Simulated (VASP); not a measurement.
Runs of VASP 6.6.1 on HoNb3I. The structure is that of space group Pm-3m (No. 221), or close to it. The cells are those of the table. The cell was generated, and may not be a known phase.

```tsv
task	cell	k mesh	gap on the mesh (eV)	pressure (GPa)	relaxed volume (Å³/atom)
single point	a = 5.035 Å, 5 atoms	8 × 8 × 8	none	1.2	-
relaxation of cell and atoms	relaxed from a = 4.874 Å, 5 atoms	4 × 4 × 4	none	-0.1	26.44
relaxation of cell and atoms	relaxed from a = 5.068 Å, 5 atoms	8 × 8 × 8	none	0.0	25.99
single point	a = 5.068 Å, 5 atoms	4 × 4 × 4	none	(a)	-
```

Alike in all rows: level PBE; potentials or basis VASP PAW PBE potentials, release 64 (Ho_3, Nb_sv, I), 4f in core; no spin polarisation; smearing gaussian 0.1 eV.

Question: Estimate the missing entries.

Answer: (a) 1.0.

Caveats: spin-orbit coupling is left out, which moves the levels of the heavy elements; the 4f electrons are frozen in the core, so they carry no moment and show no levels; an odd number of electrons without spin polarisation forces a metal; a magnetic or distorted state may lie lower; the run has no spin polarisation.

A k mesh can miss the band edges, and the runs leave out spin-orbit coupling on Ho, I, Nb.

A gap of «none» marks levels without a gap at the run's occupations.

Wall times with 5 atoms in the input: PBE single point (2 runs), 98 s to 5 min each; PBE cell relaxation (2 runs), 3.8 to 8.7 min each. They ran on one MPI rank of Intel Xeon Platinum 8259CL (Skylake/Cascade Lake). Launch command: `mpirun -np 1 vasp_std > vasp.out`. Each time covers all that its run computed. The hosts were shared, so the times are rough.
